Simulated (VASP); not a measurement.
# BaF2 (Fm-3m) in VASP: G0W0 quasiparticle levels with PBE

Aim: the G0W0 quasiparticle levels of BaF2 with PBE.

Program: VASP 6.6.1. These are calculated values, not measurements. Logs are shortened: lines on timing, memory, paths and dates and some standing lists are left out, and cuts for length are marked.

## 1. The cell of the first run

It takes space group Fm-3m (No. 225, cubic). The conventional cell has a = 6.194 Å, b = 6.194 Å, c = 6.194 Å, α = 90.00°, β = 90.00°, γ = 90.00°. Within 3.5 Å of Ba (site symmetry m-3m) lie 8 F at 2.68 Å. F (site symmetry -43m) has 4 Ba at 2.68 Å and 6 F at 3.10 Å within 3.5 Å.

## 2. G0W0 quasiparticle levels, PBE

File POSCAR:

```
BaF2
1.0
    0.0000000000      3.0971637718      3.0971637718
    3.0971637718      0.0000000000      3.0971637718
    3.0971637718      3.0971637718      0.0000000000
Ba F
1 2
Direct
    0.0000000000      0.0000000000      0.0000000000
    0.2500000000      0.2500000000      0.2500000000
    0.7500000000      0.7500000000      0.7500000000
```

File INCAR.step1:

```
SYSTEM = BaF2
ALGO = Normal ; EDIFF = 1E-8
ENCUT = 500 ; GGA = PE
ISMEAR = 0 ; LASPH = .True.
LCHARG = .False. ; LREAL = .False.
LWAVE = .True. ; NELM = 80
PREC = Accurate ; SIGMA = 0.01
```

File INCAR.step2:

```
SYSTEM = BaF2
ALGO = Exact ; EDIFF = 1E-8
ENCUT = 500 ; GGA = PE
ISMEAR = 0 ; ISTART = 1
LASPH = .True. ; LCHARG = .False.
LOPTICS = .True. ; LREAL = .False.
LWAVE = .True. ; NBANDS = 259
NELM = 1 ; PREC = Accurate
SIGMA = 0.01
```

File INCAR.step3:

```
SYSTEM = BaF2
ALGO = EVGW0 ; EDIFF = 1E-8
ENCUT = 500 ; ENCUTGW = 150.0
GGA = PE ; ISMEAR = 0
ISTART = 1 ; LASPH = .True.
LCHARG = .False. ; LREAL = .False.
LWAVE = .False. ; NBANDS = 259
NBANDSGW = 20 ; NELMGW = 1
NOMEGA = 48 ; PREC = Accurate
PRECFOCK = Fast ; SIGMA = 0.01
```

File KPOINTS:

```
k-points
0
Gamma
  4 4 4
  0 0 0
```

Potentials or basis: VASP PAW PBE potentials, release 64 (Ba_sv_GW, F_GW).

Started as:

```bash
cat potpaw_PBE.64/Ba_sv_GW/POTCAR potpaw_PBE.64/F_GW/POTCAR > POTCAR
cp INCAR.step1 INCAR
mpirun -np 1 vasp_std > vasp.out
cp INCAR.step2 INCAR
mpirun -np 1 vasp_std > vasp.out
cp INCAR.step3 INCAR
mpirun -np 1 vasp_std > vasp.out
```

OUTCAR:

```text
SYSTEM = BaF2
   EDIFF = 1E-8
   ENCUT = 500
   ENCUTGW = 150.0
   GGA = PE
   ISMEAR = 0
   ISTART = 1
   LASPH = .True.
   LREAL = .False.
   NELMGW = 1
   PREC = Accurate
   PRECFOCK = Fast

 ion  position               nearest neighbor table
   1  0.000  0.000  0.000-
   2  0.250  0.250  0.250-
   3  0.750  0.750  0.750-

  LATTYP: Found a face centered cubic cell.
 ALAT       =     6.1943275436

  Lattice vectors:

 A1 = (   0.0000000000,   3.0971637718,   3.0971637718)
 A2 = (   3.0971637718,   0.0000000000,   3.0971637718)
 A3 = (   3.0971637718,   3.0971637718,   0.0000000000)

Analysis of symmetry for initial positions (statically):
=====================================================================
 Subroutine PRICEL returns:
 Original cell was already a primitive cell.

 Routine SETGRP: Setting up the symmetry group for a
 face centered cubic supercell.

 Subroutine GETGRP returns: Found 48 space group operations
 (whereof 48 operations were pure point group operations)
 out of a pool of 48 trial point group operations.

The static configuration has the point symmetry O_h .

Analysis of symmetry for dynamics (positions and initial velocities):
=====================================================================
 Subroutine PRICEL returns:
 Original cell was already a primitive cell.

 Routine SETGRP: Setting up the symmetry group for a
 face centered cubic supercell.

 Subroutine GETGRP returns: Found 48 space group operations
 (whereof 48 operations were pure point group operations)
 out of a pool of 48 trial point group operations.

The dynamic configuration has the point symmetry O_h .

 Subroutine INISYM returns: Found 48 space group operations
 (whereof 48 operations are pure point group operations),
 and found     1 'primitive' translations

----------------------------------------------------------------------------------------

                                     Primitive cell

  volume of cell :      59.4186

  direct lattice vectors                    reciprocal lattice vectors
     0.000000000  3.097163772  3.097163772    -0.161438024  0.161438024  0.161438024
     3.097163772  0.000000000  3.097163772     0.161438024 -0.161438024  0.161438024
     3.097163772  3.097163772  0.000000000     0.161438024  0.161438024 -0.161438024

  length of vectors
     4.380051011  4.380051011  4.380051011     0.279618860  0.279618860  0.279618860

  position of ions in fractional coordinates (direct lattice)
     0.000000000  0.000000000  0.000000000
     0.250000000  0.250000000  0.250000000
     0.750000000  0.750000000  0.750000000

  ion indices of the primitive-cell ions
   primitive index   ion index
                 1           1
                 2           2
                 3           3

----------------------------------------------------------------------------------------

 KPOINTS: k-points

Automatic generation of k-mesh.
 Grid dimensions read from file:
 generate k-points for:    4    4    4

 Generating k-lattice:

  Cartesian coordinates                     Fractional coordinates (reciprocal lattice)
    -0.040359506  0.040359506  0.040359506     0.250000000  0.000000000  0.000000000
     0.040359506 -0.040359506  0.040359506     0.000000000  0.250000000  0.000000000
     0.040359506  0.040359506 -0.040359506     0.000000000  0.000000000  0.250000000

  Length of vectors
     0.069904715  0.069904715  0.069904715

  Shift w.r.t. Gamma in fractional coordinates (k-lattice)
     0.000000000  0.000000000  0.000000000

 Subroutine IBZKPT returns following result:
 ===========================================

 Found      8 irreducible k-points:

 Following reciprocal coordinates:
            Coordinates               Weight
  0.000000  0.000000  0.000000      1.000000
  0.250000  0.000000  0.000000      8.000000
  0.500000  0.000000  0.000000      4.000000
  0.250000  0.250000  0.000000      6.000000
  0.500000  0.250000  0.000000     24.000000
 -0.250000  0.250000  0.000000     12.000000
  0.500000  0.500000  0.000000      3.000000
 -0.250000  0.500000  0.250000      6.000000
   k-points           NKPTS =      8   k-points in BZ     NKDIM =     64   number of bands    NBANDS=    259
   number of dos      NEDOS =    301   number of ions     NIONS =      3
   total plane-waves  NPLWV =  32768
   dimension x,y,z NGX =    32 NGY =   32 NGZ =   32
   dimension x,y,z NGXF=    64 NGYF=   64 NGZF=   64
   ions per type =               1   2
   NGX,Y,Z   is equivalent  to a cutoff of  12.15, 12.15, 12.15 a.u.
   NGXF,Y,Z  is equivalent  to a cutoff of  24.29, 24.29, 24.29 a.u.
 SYSTEM =  BaF2
   PREC   = accura    normal or accurate (medium, high low for compatibility)
   ISTART =      1    job   : 0-new  1-cont  2-samecut
   ICHARG =      0    charge: 1-file 2-atom 10-const
   ISPIN  =      1    spin polarized calculation?
   LNONCOLLINEAR =      F non collinear calculations
   LSORBIT =      F    spin-orbit coupling
   LASPH  =      T    aspherical Exc in radial PAW
   ENCUT  =  500.0 eV  36.75 Ry    6.06 a.u.   7.99  7.99  7.99*2*pi/ulx,y,z
   NELM   =     60;   NELMIN=  2; NELMDL=  0     # of ELM steps
   EDIFF  = 0.1E-07   stopping-criterion for ELM
   LREAL  =      F    real-space projection
   EDIFFG = 0.1E-06   stopping-criterion for IOM
   NSW    =      0    number of steps for IOM
   IBRION =     -1    ionic relax: 0-MD 1-quasi-New 2-CG
   NFREE  =      0    steps in history (QN), initial steepest desc. (CG)
   ISIF   =      0    stress and relaxation
   ISYM   =      3    0-nonsym 1-usesym 2-fastsym
   POTIM  = 0.5000    time-step for ionic-motion
   TEBEG  =    0.0;   TEEND  =   0.0 temperature during run
   PSTRESS=    0.0 pullay stress
   NELECT =      24.0000    total number of electrons
   NUPDOWN=      -1.0000    fix difference up-down
   EMIN   =  10.00;   EMAX   =-10.00  energy-range for DOS
   EFERMI =   0.00;   METHOD = LEGACY
   ISMEAR =     0;   SIGMA  =   0.01  broadening in eV -4-tet -1-fermi 0-gaus
   EFERMI_NEDOS =   21; number of points for ismear=-14 and -15
   IALGO  =     38    algorithm
   IMIX   =      4    mixing-type and parameters
     AMIX     =   0.40;   BMIX     =  1.00
     AMIX_MAG =   1.60;   BMIX_MAG =  1.00
  volume/ion in A,a.u.               =      19.81       133.66
  Fermi-wavevector in a.u.,A,eV,Ry     =   1.210146  2.286844 19.925095  1.464453
  Thomas-Fermi vector in A             =   2.345702
   LORBIT       =      0    0 simple, 1 ext, 2 COOP (PROOUT), +10 PAW based schemes
   GGA     = PE    functional components
   LHFCALC =     T    Hartree Fock is set to
   PRECFOCK=fast      Normal, Fast or Accurate (Low or Medium for compatibility)
   ENCUT4O =  -1.0   cutoff for four orbital integrals eV
   NKREDX  =     1    reduce k-point grid by
   NKREDY  =     1    reduce k-point grid by
   NKREDZ  =     1    reduce k-point grid by
   AEXX    =    1.0000 exact exchange contribution
   HFSCREEN=    0.0000 screening length (either q_TF or 0.3 A-1)
   HFSCREENC=   0.0000 screening length for correlation (either q_TF or 0.3 A-1)
   ENCUTFOCK=  -1.0 apply spherical cutoff to Coloumb kernel
   IVDW    =     0    specifies the selected vdW correction
   LEPSILON=     F    determine dielectric tensor
   LRPA    =     F    only Hartree local field effects (RPA)
   LRPAFORCE           =     F    calculate RPA forces
   ENCUTGW             = 150.0    cutoff for response function in eV
   ENCUTGWSOFT         = 120.0    soft cutoff for Coulomb kernel in GW response function in eV
   ENCUTLF             =  -1.0    cutoff for local field effects
   NELMGW              =     1    number of iterations in solving QP/BSE equation
   NELMHF              =     1    number of iterations in the inner HF iteration
   NKREDLFX            =     1    NKREDLFY  =   1   NKREDLFZ  =   1
 non-spin polarized calculation
 Gauss-broadening in eV      SIGMA  =   0.01
  energy-cutoff  :      500.00
  volume of cell :       59.42
 maximum number of plane-waves:      1540
  NGX = 18; NGY = 18; NGZ = 18
   NGX = 15   NGY = 15   NGZ = 15
 maximum number of plane-waves:       259
 NGX is ok and might be reduce to    18

 QP shifts <psi_nk| G(iteration)W_0 |psi_nk>: iteration 1
 for sc-GW calculations column KS-energies equals QP-energies in previous step
 and V_xc(KS)=  KS-energies - (<T + V_ion + V_H > + <T+V_H+V_ion>^1  + <V_x>^1)

 k-point   1 :       0.0000    0.0000    0.0000
  band No.  KS-energies  QP-energies   sigma(KS)   V_xc(KS)     V^pw_x(r,r')   Z            occupation Imag(sigma)

      1     -23.0132     -24.7462     -18.0162     -15.4714     -25.2571       0.6810       2.0000       1.1132
      2     -18.9692     -22.2822     -27.9890     -23.2283     -37.2832       0.6959       2.0000       0.6729
      3     -18.9018     -22.0817     -27.1474     -22.6107     -36.1260       0.7009       2.0000       0.7039
      4      -7.8445     -10.3472     -17.1181     -14.0798     -19.3058       0.8237       2.0000       0.0878
      5      -7.8445     -10.3472     -17.1181     -14.0798     -19.3058       0.8237       2.0000       0.0878
      6      -7.8445     -10.3472     -17.1181     -14.0798     -19.3058       0.8237       2.0000       0.0878
[... 12 lines left out ...]
     19      12.5622      17.0213      -7.7969     -13.1578      -2.7620       0.8318       0.0000      -0.1070
     20      12.5622      17.0213      -7.7969     -13.1578      -2.7620       0.8318       0.0000      -0.1070

 k-point   2 :       0.2500    0.0000    0.0000
  band No.  KS-energies  QP-energies   sigma(KS)   V_xc(KS)     V^pw_x(r,r')   Z            occupation Imag(sigma)

      1     -22.9064     -24.6181     -17.8862     -15.3965     -25.0082       0.6875       2.0000       1.1014
      2     -19.0590     -22.3134     -27.5196     -22.8415     -36.7196       0.6957       2.0000       0.6932
      3     -18.9995     -22.2630     -27.5927     -22.9166     -36.7739       0.6979       2.0000       0.6908
      4      -7.9381     -10.4463     -17.1666     -14.1081     -19.4584       0.8201       2.0000       0.0986
      5      -7.9280     -10.4363     -17.1146     -14.0600     -19.3765       0.8211       2.0000       0.0972
      6      -7.9280     -10.4363     -17.1146     -14.0600     -19.3765       0.8211       2.0000       0.0972
[... 12 lines left out ...]
     19      12.0971      15.6335      -7.3970     -11.5858      -2.7247       0.8443       0.0000      -0.0995
     20      12.8664      17.9857      -7.7614     -13.9342      -2.3856       0.8293       0.0000      -0.1080
[... 102 lines left out ...]
      3     -19.0941     -22.3935     -27.8000     -23.0405     -37.1038       0.6932       2.0000       0.6894
      4      -8.2454     -10.7739     -17.0474     -13.9325     -19.5557       0.8117       2.0000       0.1347
      5      -8.2454     -10.7739     -17.0474     -13.9325     -19.5557       0.8117       2.0000       0.1347
      6      -7.6842     -10.1787     -17.3701     -14.3615     -19.5047       0.8291       2.0000       0.0738
[... 12 lines left out ...]
     19      12.3695      16.7354      -7.7524     -12.9832      -2.7549       0.8347       0.0000      -0.1030
     20      12.3695      16.7354      -7.7524     -12.9832      -2.7549       0.8347       0.0000      -0.1030

 k-point   8 :      -0.2500    0.5000    0.2500
  band No.  KS-energies  QP-energies   sigma(KS)   V_xc(KS)     V^pw_x(r,r')   Z            occupation Imag(sigma)

      1     -22.7114     -24.3566     -17.5863     -15.2169     -24.4644       0.6943       2.0000       1.0822
      2     -19.1928     -22.4501     -27.5788     -22.8417     -36.8842       0.6876       2.0000       0.6979
      3     -19.1928     -22.4501     -27.5788     -22.8417     -36.8842       0.6876       2.0000       0.6979
      4      -8.2622     -10.7927     -17.0256     -13.9062     -19.5495       0.8112       2.0000       0.1376
      5      -7.9639     -10.4768     -17.2255     -14.1621     -19.5568       0.8203       2.0000       0.1021
      6      -7.9639     -10.4768     -17.2255     -14.1621     -19.5568       0.8203       2.0000       0.1021
[... 12 lines left out ...]
     19      12.4576      17.0628      -7.8551     -13.3815      -2.7373       0.8333       0.0000      -0.1022
     20      12.9256      17.8957      -7.8969     -13.9055      -2.5578       0.8272       0.0000      -0.1110
```

Run time: 11 min. Hardware: 1 thread of AMD EPYC 7R43 (Zen 3), shared host; peak memory 0.69 GiB.

Results:

| Item | Value |
| --- | --- |
| Quasiparticle gap | 9.51 eV |
| Least direct quasiparticle gap | 9.63 eV |
| Band gap of the starting levels on the mesh | 6.84 eV |
| Least direct gap of the starting levels on the mesh | 6.94 eV |

Caveat: the k points lie up to 0.44 Å⁻¹ apart; bands, screening cutoff and mesh are small and nothing is extrapolated, so the quasiparticle values aren't converged; spin-orbit coupling is left out, which moves the levels of the heavy elements.
